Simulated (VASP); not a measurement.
# Si62C (a cell with a defect) in VASP: further runs

The runs below take Si62C (a cell with a defect) through single point, with PBEsol.

Program: VASP 6.6.1. These are calculated values, not measurements. Logs are shortened: lines on timing, memory, paths and dates and some standing lists are left out, and cuts for length are marked.

### 1 The cell of the first run

The cell holds a defect, 63 atoms: a = 10.860 Å, b = 10.860 Å, c = 10.860 Å, α = 90.00°, β = 90.00°, γ = 90.00°.

### 2 Single point, PBEsol, collinear spin, zero start

Input file INCAR:

```
SYSTEM = Si62C
PREC = Accurate
ENCUT = 520
EDIFF = 1E-6
ISMEAR = -1
SIGMA = 0.05
LREAL = Auto
LASPH = .True.
NELM = 150
ALGO = Normal
ISIF = 2
LWAVE = .False.
LCHARG = .False.
ISPIN = 2
MAGMOM = 0 0 0 0 0 0 0 0 0 0 0 0 0 0 0 0 0 0 0 0 0 0 0 0 0 0 0 0 0 0 0 0 0 0 0 0 0 0 0 0 0 0 0 0 0 0 0 0 0 0 0 0 0 0 0 0 0 0 0 0 0 0 0
LORBIT = 11
GGA = PS
NELECT = 253.0
NBANDS = 167
```

Input file KPOINTS:

```
Automatic mesh
0
Gamma
  1 1 1
  0 0 0
```

Input file POSCAR:

```
Si62C
1.0
   10.8600000000      0.0000000000      0.0000000000
    0.0000000000     10.8600000000      0.0000000000
    0.0000000000      0.0000000000     10.8600000000
Si C
62 1
Direct
    0.4962451197     -0.0010618785      0.0021127072
    0.6253716390      0.1275823204      0.1203037753
    0.7497480663      0.2502988950     -0.0063857274
    0.8724522099      0.3746757827      0.1203175875
    0.7470594843      0.0046211786      0.2514734807
    0.8716952118      0.1283283610      0.3774988029
    0.1155665746      0.1211496317      0.1295118785
    0.2438523941      0.2452088398      0.0047233886
    0.3719116022      0.3727813076      0.1304794659
    0.4998837937      0.5001276243      0.0068482505
    0.6272321363      0.6281092081      0.1304705341
    0.7548049724      0.7561584715      0.0047077348
    0.8788530387      0.8844082873      0.1295310313
    0.2482772560     -0.0010549724      0.2499956722
    0.3771341621      0.1233930939      0.3778006446
    0.5006305709      0.2490694291      0.2528186924
    0.6257489871      0.3742818600      0.3780383057
    0.7509551565      0.4994121547      0.2528204420
    0.8766520258      0.6229014733      0.3777857274
    0.4985688766     -0.0002800184      0.5131321363
    0.6289882136      0.1258933702      0.6388949355
    0.7490459484      0.2509681400      0.5080288214
    0.8741304788      0.3710078269      0.6388967772
    0.7584456722     -0.0049081952      0.7591807551
    0.9560476059      0.0439751381      0.8451879374
    0.0010916206      0.5037870166      0.0021020258
    0.1298062615      0.6324683241      0.1198886740
    0.2391140884      0.7609580110     -0.0155165746
    0.3675735727      0.8702444751      0.1199270718
   -0.0045988029      0.2529733886      0.2514826888
    0.1216755064      0.3818633517      0.3748823204
    0.2473661142      0.5048204420      0.2503365562
    0.3755832413      0.6244329650      0.3773034070
    0.4952060773      0.7526520258      0.2503465009
    0.6181611418      0.8783545120      0.3748740331
   -0.0022265193      0.0022427256      0.4995790976
    0.1270527624      0.1292063536      0.6176727440
    0.2503128913      0.2561619705      0.4938067219
    0.3737991713      0.3744288214      0.6261868324
    0.5006578269      0.4993485267      0.5036938306
    0.6255980663      0.6262092081      0.6261601289
    0.7438588398      0.7497068140      0.4937821363
    0.8707782689      0.8729848987      0.6176616943
    0.2253575506     -0.0072556169      0.7526550645
    0.3633639042      0.1165638122      0.8764001842
    0.4929651013      0.2479542357      0.7565732044
    0.6230357274      0.3769691529      0.8764522099
    0.7520473297      0.5070263352      0.7565553407
    0.8834301105      0.6366282689      0.8763839779
    0.0011118785      0.7517434622      0.2499811234
    0.1248500921      0.8751808471      0.3765714549
    0.0002870166      0.5014407919      0.5131301105
    0.1271651934      0.6322593923      0.6357922652
    0.2499335175      0.7500821363      0.5022135359
    0.3677543278      0.8728388582      0.6358009208
    0.0049495396      0.2415626151      0.7591707182
    0.1259071823      0.3752966851      0.8782359116
    0.2521748619      0.5010354512      0.7548300184
    0.3744211786      0.6256161142      0.8827351750
    0.4990059853      0.7478386740      0.7548136280
    0.6247198895      0.8741190608      0.8782335175
    0.0072174033      0.7746417127      0.7526211786
    0.0698601289     -0.0698799263     -0.2085705341
```

Potentials or basis: VASP PAW PBE potentials, release 64 (Si, C).

On the command line:

```
$ cat potpaw_PBE.64/Si/POTCAR potpaw_PBE.64/C/POTCAR > POTCAR
$ mpirun -np 1 vasp_gam > vasp.out
```

OUTCAR:

```text
SYSTEM = Si62C
   PREC = Accurate
   ENCUT = 520
   EDIFF = 1E-6
   ISMEAR = -1
   LREAL = Auto
   LASPH = .True.
   NELM = 150
   ISIF = 2
   ISPIN = 2
   LORBIT = 11
   GGA = PS
   NELECT = 253.0

 ion  position               nearest neighbor table
   1  0.496  0.999  0.002-  29 2.35   2 2.36  45 2.36  61 2.37
   2  0.625  0.128  0.120-   3 2.34   5 2.36   1 2.36  16 2.38
   3  0.750  0.250  0.994-  47 2.32   2 2.34   4 2.34
   4  0.872  0.375  0.120-   3 2.34  30 2.36  26 2.36  18 2.38
   5  0.747  0.005  0.251-  13 2.35   6 2.35   2 2.36  35 2.37
   6  0.872  0.128  0.377-  36 2.35  30 2.35   5 2.35  22 2.36
   7  0.116  0.121  0.130-  30 2.35  14 2.36   8 2.36
   8  0.244  0.245  0.005-  57 2.35  45 2.36   7 2.36   9 2.39
   9  0.372  0.373  0.130-  16 2.35  32 2.36  10 2.38   8 2.39
  10  0.500  0.500  0.007-  59 2.35  47 2.36   9 2.38  11 2.38
  11  0.627  0.628  0.130-  18 2.35  34 2.36  10 2.38  12 2.39
  12  0.755  0.756  0.005-  61 2.35  49 2.36  13 2.36  11 2.39
  13  0.879  0.884  0.130-   5 2.35  50 2.36  12 2.36
  14  0.248  0.999  0.250-  51 2.34   7 2.36  29 2.37  15 2.39
  15  0.377  0.123  0.378-  16 2.35  38 2.36  20 2.39  14 2.39
  16  0.501  0.249  0.253-  15 2.35   9 2.35  17 2.35   2 2.38
  17  0.626  0.374  0.378-  16 2.35  18 2.35  40 2.36  22 2.36
[... 32 lines left out ...]
  50  0.001  0.752  0.250-  51 2.34  13 2.36  27 2.37  19 2.39
[... 9 lines left out ...]
  60  0.499  0.748  0.755-  59 2.35  61 2.35  55 2.35  41 2.36
  61  0.625  0.874  0.878-  24 2.35  12 2.35  60 2.35   1 2.37
  62  0.007  0.775  0.753-  63 1.87  43 2.34  53 2.39  49 2.42  25 3.14
  63  0.070  0.930  0.791-  25 1.84  62 1.87  44 1.87

  LATTYP: Found a simple cubic cell.
 ALAT       =    10.8600000000

  Lattice vectors:

 A1 = (  10.8600000000,   0.0000000000,   0.0000000000)
 A2 = (   0.0000000000,  10.8600000000,   0.0000000000)
 A3 = (   0.0000000000,   0.0000000000,  10.8600000000)

Analysis of symmetry for initial positions (statically):
=====================================================================
 Subroutine PRICEL returns:
 Original cell was already a primitive cell.

 Routine SETGRP: Setting up the symmetry group for a
 simple cubic supercell.

 Subroutine GETGRP returns: Found  1 space group operations
 (whereof  1 operations were pure point group operations)
 out of a pool of 48 trial point group operations.

The static configuration has the point symmetry C_1 .

Analysis of symmetry for dynamics (positions and initial velocities):
=====================================================================
 Subroutine PRICEL returns:
 Original cell was already a primitive cell.

 Routine SETGRP: Setting up the symmetry group for a
 simple cubic supercell.

 Subroutine GETGRP returns: Found  1 space group operations
 (whereof  1 operations were pure point group operations)
 out of a pool of 48 trial point group operations.

The dynamic configuration has the point symmetry C_1 .

Analysis of structural, dynamic, and magnetic symmetry:
=====================================================================
 Subroutine PRICEL returns:
 Original cell was already a primitive cell.

 Routine SETGRP: Setting up the symmetry group for a
 simple cubic supercell.

 Subroutine GETGRP returns: Found  1 space group operations
 (whereof  1 operations were pure point group operations)
 out of a pool of 48 trial point group operations.

The overall configuration has the point symmetry C_1 .

 Subroutine INISYM returns: Found  1 space group operations
 (whereof  1 operations are pure point group operations),
 and found     1 'primitive' translations

----------------------------------------------------------------------------------------

                                     Primitive cell

  volume of cell :    1280.8241

  direct lattice vectors                    reciprocal lattice vectors
[... 181 lines left out ...]
   LSORBIT =      F    spin-orbit coupling
   LASPH  =      T    aspherical Exc in radial PAW
   ENCUT  =  520.0 eV  38.22 Ry    6.18 a.u.  20.19 20.19 20.19*2*pi/ulx,y,z
   NELM   =    150;   NELMIN=  2; NELMDL= -5     # of ELM steps
   EDIFF  = 0.1E-05   stopping-criterion for ELM
   LREAL  =      T    real-space projection
   EDIFFG = 0.1E-04   stopping-criterion for IOM
   NSW    =      0    number of steps for IOM
   IBRION =     -1    ionic relax: 0-MD 1-quasi-New 2-CG
   NFREE  =      0    steps in history (QN), initial steepest desc. (CG)
   ISIF   =      2    stress and relaxation
   ISYM   =      2    0-nonsym 1-usesym 2-fastsym
   POTIM  = 0.5000    time-step for ionic-motion
   TEBEG  =    0.0;   TEEND  =   0.0 temperature during run
   PSTRESS=    0.0 pullay stress
   NELECT =     253.0000    total number of electrons
   NUPDOWN=      -1.0000    fix difference up-down
   EMIN   =  10.00;   EMAX   =-10.00  energy-range for DOS
   EFERMI =   0.00;   METHOD = LEGACY
   ISMEAR =    -1;   SIGMA  =   0.05  broadening in eV -4-tet -1-fermi 0-gaus
   EFERMI_NEDOS =   21; number of points for ismear=-14 and -15
   IALGO  =     38    algorithm
   IMIX   =      4    mixing-type and parameters
     AMIX     =   0.40;   BMIX     =  1.00
     AMIX_MAG =   1.60;   BMIX_MAG =  1.00
  volume/ion in A,a.u.               =      20.33       137.20
  Fermi-wavevector in a.u.,A,eV,Ry     =   0.953422  1.801706 12.367880  0.909014
  Thomas-Fermi vector in A             =   2.082076
   LORBIT       =     11    0 simple, 1 ext, 2 COOP (PROOUT), +10 PAW based schemes
   GGA     = PS    functional components
   LHFCALC =     F    Hartree Fock is set to
   AEXX    =    0.0000 exact exchange contribution
   IVDW    =     0    specifies the selected vdW correction
   LEPSILON=     F    determine dielectric tensor
   LRPA    =     F    only Hartree local field effects (RPA)
 spin polarized calculation
  energy-cutoff  :      520.00
  volume of cell :     1280.82
 maximum number of plane-waves:     17229
 NGX is ok and might be reduce to    84

 number of electron     252.9999995 magnetization       0.0000306

 number of electron     252.9999995 magnetization      -0.0000068

 Free energy of the ion-electron system (eV)
  ---------------------------------------------------
  ext. energy  EPLUGINS =         0.00000000
  ---------------------------------------------------
  free energy    TOTEN  =      -348.16043274 eV

  energy without entropy =     -348.04002023  energy(sigma->0) =     -348.10022648

 E-fermi :   5.8572     XC(G=0):  -9.4785

 val. band max:        5.5825841811   @ k =   0.0000   0.0000   0.0000
 cond. band min:       5.9117067044   @ k =   0.0000   0.0000   0.0000
 fundamental gap:      0.3291225233
 Fermi energy:         5.8571579044

 spin component 1

 k-point     1 :       0.0000    0.0000    0.0000
  band No.  band energies     occupation
      1      -7.0886      1.00000
      2      -6.2148      1.00000
      3      -5.3346      1.00000
      4      -5.2822      1.00000
      5      -5.2667      1.00000
      6      -5.2333      1.00000
[... 130 lines left out ...]
    137       6.7356      0.00000
    138       6.7482      0.00000
 Fermi energy:         5.8571579044

 spin component 2

 k-point     1 :       0.0000    0.0000    0.0000
  band No.  band energies     occupation
      1      -7.0886      1.00000
      2      -6.2148      1.00000
      3      -5.3346      1.00000
      4      -5.2822      1.00000
      5      -5.2667      1.00000
      6      -5.2333      1.00000
[... 130 lines left out ...]
    137       6.7356      0.00000
    138       6.7482      0.00000
 [bands above 138 left out]

------------------------ aborting loop because EDIFF is reached ----------------------------------------

  FORCE on cell =-STRESS in cart. coord.  units (eV):
  Direction    XX          YY          ZZ          XY          YZ          ZX
  --------------------------------------------------------------------------------------
  -------------------------------------------------------------------------------------
  Total        0.8904568      0.8904415      6.9502360     -2.9686900     -0.8063687      0.8094660
  in kB        1.1138686      1.1138494      8.6940205     -3.7135216     -1.0086832      1.0125576
  external PRESSURE =       3.6405795 kB  Pullay stress =       0.0000000 kB

 VOLUME and BASIS-vectors are now :
 -----------------------------------------------------------------------------
  energy-cutoff  :      520.00
  volume of cell :     1280.82
      direct lattice vectors                 reciprocal lattice vectors
    10.860000000  0.000000000  0.000000000     0.092081031  0.000000000  0.000000000
     0.000000000 10.860000000  0.000000000     0.000000000  0.092081031  0.000000000
     0.000000000  0.000000000 10.860000000     0.000000000  0.000000000  0.092081031

 POSITION                                       TOTAL-FORCE (eV/Angst)
 -----------------------------------------------------------------------------------
      5.38922     10.84847      0.02294        -0.002037     -0.001105      0.004007
      6.79154      1.38554      1.30650        -0.001920     -0.000447     -0.001179
      8.14226      2.71825     10.79065         0.007728     -0.007981     -0.004407
      9.47483      4.06898      1.30665         0.000576      0.001504     -0.001580
      8.11307      0.05019      2.73100        -0.002804      0.000057      0.002483
      9.46661      1.39365      4.09964         0.000853     -0.000600     -0.003143
[... 55 lines left out ...]
      0.07838      8.41261      8.17347        -0.002819     -0.017718      0.002558
      0.75868     10.10110      8.59492         0.013922     -0.013149      0.001827
 -----------------------------------------------------------------------------------
    total drift:                               -0.002196      0.001891     -0.022780

  FREE ENERGIE OF THE ION-ELECTRON SYSTEM (eV)
  ---------------------------------------------------
  free  energy   TOTEN  =      -348.1604327369 eV

  energy  without entropy=     -348.0400202304  energy(sigma->0) =     -348.10022648

 total charge

# of ion       s       p       d       tot
------------------------------------------
    1        0.743   0.952   0.000   1.695
    2        0.743   0.942   0.000   1.686
    3        0.780   0.881   0.000   1.661
    4        0.743   0.942   0.000   1.686
    5        0.743   0.947   0.000   1.691
    6        0.742   0.958   0.000   1.700
[... 55 lines left out ...]
   62        0.732   0.917   0.000   1.649
   63        0.867   1.537   0.000   2.404
--------------------------------------------------
tot         47.267  59.439   0.000 106.706

 magnetization (x)

# of ion       s       p       d       tot
------------------------------------------
    1       -0.000  -0.000   0.000  -0.000
    2       -0.000   0.000   0.000   0.000
    3        0.000   0.000   0.000   0.000
    4       -0.000   0.000   0.000   0.000
    5        0.000  -0.000   0.000  -0.000
    6        0.000   0.000   0.000   0.000
[... 55 lines left out ...]
   62       -0.000  -0.000   0.000  -0.000
   63        0.000   0.000   0.000   0.000
--------------------------------------------------
tot         -0.000   0.000   0.000   0.000
```

Run time: 11 min. Hardware: 1 thread of Intel Xeon Platinum 8488C (Sapphire Rapids), shared host; peak memory 1.5 GiB.

Results:

- Free energy: -348.1604 eV
- Largest force: 0.035 eV/Å
- Net moment: 0.00 μB per cell
- Valence electrons inside the program's atomic spheres: Si 1.70, 1.69, 1.66, 1.63, 1.68, 1.67, 1.61, 1.71, 1.65 (each value once); C 2.40

Forces in eV/Å, atoms in the order of the input:
```
Si  -0.002 -0.001  0.004
Si  -0.002  0.000 -0.001
Si   0.008 -0.008 -0.004
Si   0.001  0.002 -0.002
Si  -0.003  0.000  0.002
Si   0.001 -0.001 -0.003
Si  -0.008 -0.003 -0.006
Si   0.001  0.002  0.001
Si  -0.001  0.003 -0.004
Si   0.000  0.000  0.002
Si  -0.003  0.001 -0.004
Si  -0.003 -0.001  0.001
Si   0.004  0.009 -0.007
Si   0.005  0.001  0.002
Si   0.000 -0.002 -0.002
Si   0.003 -0.002  0.001
Si   0.001 -0.001 -0.003
Si   0.002 -0.003  0.001
Si   0.002  0.000 -0.002
Si   0.002  0.000  0.000
Si   0.000 -0.002 -0.001
Si  -0.002  0.001 -0.004
Si   0.002  0.001 -0.001
Si  -0.006  0.002 -0.002
Si  -0.021  0.020  0.021
Si   0.001  0.002  0.004
Si   0.002 -0.001  0.000
Si  -0.004  0.004 -0.010
Si   0.001 -0.002  0.000
Si   0.000  0.002  0.002
Si  -0.001 -0.002 -0.001
Si  -0.001  0.003  0.000
Si   0.001 -0.001  0.000
Si  -0.003  0.001  0.000
Si   0.002  0.001 -0.002
Si   0.000  0.000 -0.001
Si  -0.002  0.002 -0.003
Si   0.000  0.001 -0.001
Si  -0.002 -0.001  0.001
Si   0.001 -0.001  0.005
Si   0.001  0.002  0.001
Si  -0.001  0.000  0.000
Si  -0.001  0.002 -0.003
Si   0.018  0.004  0.002
Si   0.000 -0.001 -0.001
Si  -0.003 -0.001  0.003
Si  -0.002  0.002 -0.005
Si   0.001  0.003  0.003
Si   0.001  0.001 -0.001
Si  -0.001 -0.005  0.003
Si   0.001 -0.001  0.003
Si   0.001 -0.002  0.000
Si  -0.003 -0.001  0.002
Si  -0.001  0.001 -0.005
Si   0.002  0.003  0.003
Si  -0.002  0.006 -0.002
Si   0.001  0.002 -0.001
Si   0.001 -0.002  0.004
Si   0.002 -0.002  0.001
Si   0.001 -0.001  0.004
Si  -0.002 -0.001 -0.001
Si  -0.003 -0.018  0.003
C    0.014 -0.013  0.002
```

Levels at points of the mesh, in eV from the Fermi level:
Spin up:
| k point | band 122 | band 123 | band 124 | band 125 | band 126 | band 127 | band 128 | band 129 | band 130 | band 131 |
| --- | --- | --- | --- | --- | --- | --- | --- | --- | --- | --- |
| (0.00, 0.00, 0.00) | -1.03 | -0.78 | -0.67 | -0.63 | -0.27 | 0.05 | 0.06 | 0.23 | 0.39 | 0.42 |
Spin down:
```csv
k point,band 123,band 124,band 125,band 126,band 127,band 128,band 129,band 130
"(0.00, 0.00, 0.00)",-0.78,-0.67,-0.63,-0.27,0.05,0.06,0.23,0.39
```

Caveat: the k points lie up to 0.58 Å⁻¹ apart; the cell carries a net charge on a neutralising background, which shifts energy and pressure; the cell is charged against a uniform background, so pressure and absolute levels hang on convention; no moment was typed at the start, so none could form; the PAW data sets were made with another functional, which shifts forces and pressure a little.

[end of part 1 of 2]
